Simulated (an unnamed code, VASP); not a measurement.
## Two plane-wave programs on OsCl

Contents of INCAR:

```
ALGO = Normal
EDIFF = 1E-7
EDIFFG = -0.01
ENCUT = 600
GGA = PE
IBRION = 2
ISIF = 3
ISMEAR = 0
LASPH = True
LCHARG = False
LREAL = False
LWAVE = False
NELM = 60
NSW = 100
PREC = Accurate
SIGMA = 0.1
```

The input KPOINTS:

```
k-points
0
Gamma
  18 18 18
```

POSCAR

```
OsCl
1.0
    3.0810707925      0.0000000000      0.0000000000
    0.0000000000      3.0810707925      0.0000000000
    0.0000000000      0.0000000000      3.0810707925
Os Cl
1 1
Direct
    0.0000000000      0.0000000000      0.0000000000
    0.5000000000      0.5000000000      0.5000000000
```

Input for the unnamed code:

```yaml
crystal:
  lattice:
    - [3.0810707925, 0.0, 0.0]
    - [0.0, 3.0810707925, 0.0]
    - [0.0, 0.0, 3.0810707925]
  atoms:
    - { symbol: Os, position: [0.0, 0.0, 0.0] }
    - { symbol: Cl, position: [0.5, 0.5, 0.5] }
basis:
  ecutwfc: 420
kpoints:
  mp_grid: { grid: [18, 18, 18] }
hamiltonian:
  xc: pbe
scf:
  occupations: { method: gaussian, width: 0.1 }
output:
  forces: true
  stress: true
  eigenvalues: true
relax:
  adjacent_minimum: "off"
  f_tol: 0.01
  max_steps: 80
  cell: { stress_tol: 0.05 }
```

Alike in both runs: task relaxation of cell and atoms; functional PBE; k mesh 18 × 18 × 18; occupations gaussian, width 0.1 eV; no spin polarisation.

```csv
,VASP,unnamed code
version,VASP 6.6.1,unnamed code
potentials or method,"VASP PAW PBE potentials, release 64 (Os, Cl)","scalar-relativistic, plane waves, PAW"
plane-wave cutoff (eV),600,420
valence electrons in the cell,15,23
```

The unnamed code gave:

* gap on the k mesh at the Fermi level, each at its own relaxed structure (eV): none
* relaxed volume (Å³/atom): 14.70
* relaxed length of the cell vector where the two differ most in proportion (Å): 3.086

Q: Which values does VASP return?

A: gap on the k mesh at the Fermi level, each at its own relaxed structure (eV): none; relaxed volume (Å³/atom): 14.76; relaxed length of the cell vector where the two differ most in proportion (Å): 3.091.

A gap of «none» marks a metal or a gap that the smearing closes. VASP's potentials hold 15 valence electrons a cell and the unnamed code's 23, so a difference there can come from the potentials and not from the codes.

Neither program's run includes spin-orbit coupling.

Run times:

|  | unnamed code | VASP |
| --- | --- | --- |
| wall time | 24 s | not given |
| run on | 1 thread | 1 core |
| processor | Arm Neoverse V1 | Intel Xeon 6975P-C (Granite Rapids) |
| launch command | `dft run input.yaml --threads 1 --pin off --max-ram 2560MiB --backend cpu --events-out ev --progress --plain --runs-dir out` | `mpirun -np 1 vasp_std > vasp.out` |

Each run was timed once on a host shared with other jobs, which can slow it. The unnamed code's time covers its whole relaxation, of 4 steps. The unnamed code was a development build.
